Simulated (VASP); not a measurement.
# TiAl14N16 (a cell with a defect): single point with PBE

The system is TiAl14N16 (a cell with a defect).

```
CELL_PARAMETERS angstrom
6.25951 0.00000 0.00000
-3.12976 5.42090 0.00000
0.00000 0.00000 10.03481
ATOMIC_POSITIONS crystal
Ti 0.16765 0.33114 0.47738
N 0.33491 0.16387 0.47373
N 0.15362 0.34516 0.20449
N 0.33080 0.16797 0.93705
N 0.16219 0.33658 0.68836
N 0.34252 0.68030 0.44266
N 0.15339 0.81440 0.18447
N 0.33401 0.66484 0.94200
N 0.16335 0.82839 0.69381
N 0.81848 0.15626 0.44266
N 0.68438 0.34538 0.18447
N 0.83394 0.16477 0.94200
N 0.67039 0.33543 0.69381
N 0.83377 0.66501 0.44247
N 0.66430 0.83448 0.19232
N 0.83020 0.66858 0.93931
N 0.66608 0.83270 0.69156
Al 0.33081 0.16797 0.74368
Al 0.16767 0.33111 0.01471
Al 0.32604 0.67301 0.24004
Al 0.16224 0.83032 0.49922
Al 0.33047 0.66429 0.75147
Al 0.16581 0.83589 0.00434
Al 0.82577 0.17274 0.24004
Al 0.66846 0.33654 0.49922
Al 0.83448 0.16830 0.75147
Al 0.66289 0.33297 0.00434
Al 0.83589 0.66289 0.23963
Al 0.66916 0.82962 0.49975
Al 0.83278 0.66599 0.75192
Al 0.66572 0.83306 0.99984
```

```yaml
Program: VASP 6.6.1
Task: single point
Functional: PBE
Potentials_or_basis: VASP PAW PBE potentials, release 64 (Ti_sv, N, Al)
Cutoff: 520 eV
k_mesh: 1 × 1 × 1
Occupations: fermi-dirac, width 0.01 eV
Spin: no spin polarisation
Dipole_correction: no
Charge: -2
Further_INCAR_settings: LREAL = Auto; ALGO = Normal; EDIFF = 1e-06; NBANDS = 88; NELECT = 136.0
```

| Item | Value |
| --- | --- |
| Largest force | 0.071 eV/Å |

Forces in eV/Å, atoms in the order of the input:
```
Ti  -0.048  0.029  0.015
N    0.061 -0.036 -0.004
N   -0.001  0.000  0.000
N    0.006 -0.004  0.004
N    0.006 -0.003  0.011
N    0.000  0.034 -0.012
N   -0.001 -0.002  0.002
N   -0.002  0.002  0.002
N   -0.001  0.000  0.003
N   -0.030 -0.018 -0.012
N    0.001  0.002  0.002
N   -0.003  0.000  0.002
N    0.000  0.001  0.003
N    0.002 -0.001 -0.004
N    0.001 -0.001  0.010
N    0.002 -0.001  0.003
N    0.001 -0.001  0.001
Al  -0.002  0.000 -0.006
Al   0.000  0.000 -0.003
Al   0.010  0.001  0.008
Al   0.000 -0.003 -0.004
Al  -0.001  0.001 -0.005
Al  -0.003  0.004 -0.011
Al   0.004 -0.009  0.007
Al   0.005 -0.001 -0.003
Al   0.001  0.001 -0.007
Al  -0.005 -0.001 -0.010
Al  -0.004  0.005  0.010
Al   0.002  0.000 -0.001
Al   0.001  0.000 -0.001
Al  -0.001 -0.002 -0.001
```

Levels at points of the mesh, in eV from the Fermi level:
| k point | band 66 | band 67 | band 68 | band 69 | band 70 | band 71 |
| --- | --- | --- | --- | --- | --- | --- |
| (0.00, 0.00, 0.00) | -2.20 | -0.58 | -0.38 | 0.62 | 0.96 | 1.37 |

Wall time 79 s on 1 thread of Intel Xeon 8481C (shared host), peak memory 0.41 GiB.

Caveat: the k points lie up to 1.16 Å⁻¹ apart, too coarse for converged energies, forces and pressures; the cell carries a net charge on a neutralising background, which shifts energy and pressure; the cell is charged against a uniform background, so pressure and absolute levels hang on convention.
